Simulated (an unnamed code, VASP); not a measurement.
Two plane-wave programs on CsI

File INCAR:

```
ALGO = Normal ; EDIFF = 1E-6
ENCUT = 500 ; GGA = CA
GGA_COMPAT = False ; ISIF = 2
ISMEAR = 0 ; LASPH = True
LCHARG = False ; LREAL = False
LWAVE = False ; NBANDS = 15
NELM = 120 ; PREC = Accurate
SIGMA = 0.01
```

KPOINTS

```
k-points
0
Gamma
  6 6 6
```

File POSCAR:

```
CsI
1.0
    4.6081171041      0.0000000000      0.0000000000
    0.0000000000      4.6081171041      0.0000000000
    0.0000000000      0.0000000000      4.6081171041
Cs I
1 1
Direct
    0.0000000000      0.0000000000      0.0000000000
    0.5000000000      0.5000000000      0.5000000000
```

Input for the unnamed code:

```yaml
crystal:
  lattice:
    - [4.6081171041, 0.0, 0.0]
    - [0.0, 4.6081171041, 0.0]
    - [0.0, 0.0, 4.6081171041]
  atoms:
    - { symbol: Cs, position: [0.0, 0.0, 0.0] }
    - { symbol: I, position: [0.5, 0.5, 0.5] }
kpoints:
  mp_grid: { grid: [6, 6, 6] }
  band_path:
    path:
      - [0.0, 0.0, 0.0]
      - [0.0, 0.5, 0.0]
      - [0.5, 0.5, 0.0]
      - [0.5, 0.5, 0.5]
      - [0.0, 0.5, 0.5]
    npoints: 1
hamiltonian:
  xc: lda
scf:
  occupations: { method: fixed }
  n_extra_bands: 4
output:
  forces: true
  stress: true
  eigenvalues: true
  write_density: true
  write_potential: true
  elf: true
  volumetric_format: npy
```

Alike in both runs: task single point; functional LDA; k mesh 6 × 6 × 6; no spin polarisation.

|  | VASP | unnamed code |
| --- | --- | --- |
| version | VASP 6.6.1 | unnamed code |
| potentials or method | VASP PAW LDA potentials, release 64 (Cs_sv, I) | plane waves, PAW |
| plane-wave cutoff (eV) | 500 | 420 |
| occupations | gaussian, width 0.01 eV | fixed |
| valence electrons in the cell | 16 | 26 |

The unnamed code gave:

* gap on the k mesh at the Fermi level (eV): 3.44
* pressure (GPa): -1.6

Q: Estimate VASP's values.

A: gap on the k mesh at the Fermi level (eV): 3.45; pressure (GPa): -1.6.

LDA's correlation is that of Perdew and Zunger in VASP and of Perdew and Wang (1992) in the unnamed code. VASP's potentials hold 16 valence electrons a cell and the unnamed code's 26, so a difference there can come from the potentials and not from the codes.

Spin-orbit coupling is off throughout.

Time and hardware:

- unnamed code: 0.97 s of wall time on 4 threads of an Arm Neoverse V1, started by `dft run input.yaml --threads 4 --pin off --max-ram 7372MiB --backend cpu --events-out ev --progress --plain --runs-dir out`.

Each time is that of a single run on a shared host, so it is rough. A run may also have computed things that aren't shown. The unnamed code was a development build.
